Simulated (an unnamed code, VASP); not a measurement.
## Two plane-wave programs on Ni

Contents of INCAR:

```
SYSTEM = Ni
ALGO     = Normal         ! electronic algorithm
EDIFF    = 1E-6           ! SCF threshold, eV
ENCUT    = 520            ! plane-wave cutoff, eV
ISIF     = 2              ! what is computed and relaxed
ISMEAR   = 0              ! smearing method
ISPIN    = 2              ! spin polarisation
ISYM     = 0            
LASPH    = .TRUE.         ! aspherical terms in the spheres
LCHARG   = .TRUE.         ! write CHGCAR
LELF     = .TRUE.         ! ELF
LMAXMIX  = 4              ! l up to which the mixer works
LORBIT   = 11             ! projections on sites
LREAL    = .FALSE.        ! projectors in reciprocal space
LVHAR    = .TRUE.       
LWAVE    = .FALSE.        ! write WAVECAR
MAGMOM   = 2 2            ! initial moments
NBANDS   = 21             ! bands
NELM     = 150            ! most SCF steps
PREC     = Accurate       ! precision mode
SIGMA    = 0.1            ! smearing width, eV
```

KPOINTS

```
k-points
0
G
  8 13 11
  0 0 0
```

POSCAR

```
Ni
1.0
   -1.7810000000     -3.5620000000     -1.7810000000
   -1.7810000000      0.0000000000     -1.7810000000
    1.7810000000      0.0000000000     -1.7810000000
Ni
2
Direct
    0.0000000000      0.0000000000      0.0000000000
    0.5000000000      0.0000000000      0.5000000000
```

Input for the unnamed code:

```yaml
crystal:
  lattice:
    - [-1.781, -3.562, -1.781]
    - [-1.781, 0.0, -1.781]
    - [1.781, 0.0, -1.781]
  atoms:
    - { symbol: Ni, position: [0.0, 0.0, 0.0], spin: 2.0 }
    - { symbol: Ni, position: [0.5, 0.0, 0.5], spin: 2.0 }
  symmetry: { detect: false, time_reversal: true }
magnetization:
  spin_polarized: true
hamiltonian:
  xc: lda
  pseudopotentials: { kind: paw }
basis:
  ecutwfc: 420
kpoints:
  mp_grid: { grid: [8, 13, 11] }
scf:
  occupations: { method: gaussian, width: 0.1 }
  lower_state_search: "off"
output:
  forces: true
  stress: true
  write_density: true
  write_potential: true
  elf: true
  volumetric_format: npy
```

Alike in both runs: task single point; functional LDA; k mesh 8 × 13 × 11; occupations gaussian, width 0.1 eV; collinear spin.

```csv
,VASP,unnamed code
version,VASP 6.6.1,unnamed code
potentials or method,"VASP PAW LDA potentials, release 64 (Ni)","PAW, plane waves, scalar-relativistic"
plane-wave cutoff (eV),520,420
valence electrons in the cell,20,36
```

```csv
,VASP,unnamed code,unnamed code less VASP
pressure (GPa),-22.6,-22.8,-0.25
"traceless stress, the component that is largest in VASP (GPa)",0.03,0.11,+0.083
net moment per atom (μB),0.61,0.62,+0.012
size of the moment on the site where the two differ most (μB),0.62,0.65,+0.036
```

LDA's correlation is that of Perdew and Zunger in VASP and of Perdew and Wang (1992) in the unnamed code. Site moments also hang on the region over which each program counts them. VASP's potentials hold 20 valence electrons a cell and the unnamed code's 36, so a difference there can come from the potentials and not from the codes.

Run times:

- unnamed code: 28 s of wall time on 2 threads of an Intel Xeon 6975P-C (Granite Rapids), started by `dft run input.yaml --threads 2 --pin off --max-ram 5120MiB --backend cpu --events-out ev --progress --plain --runs-dir out`.

Each time is that of a single run on a shared host, so it is rough. A time includes anything else that the run computed. The unnamed code was a development build. These times show the scale of the cost.
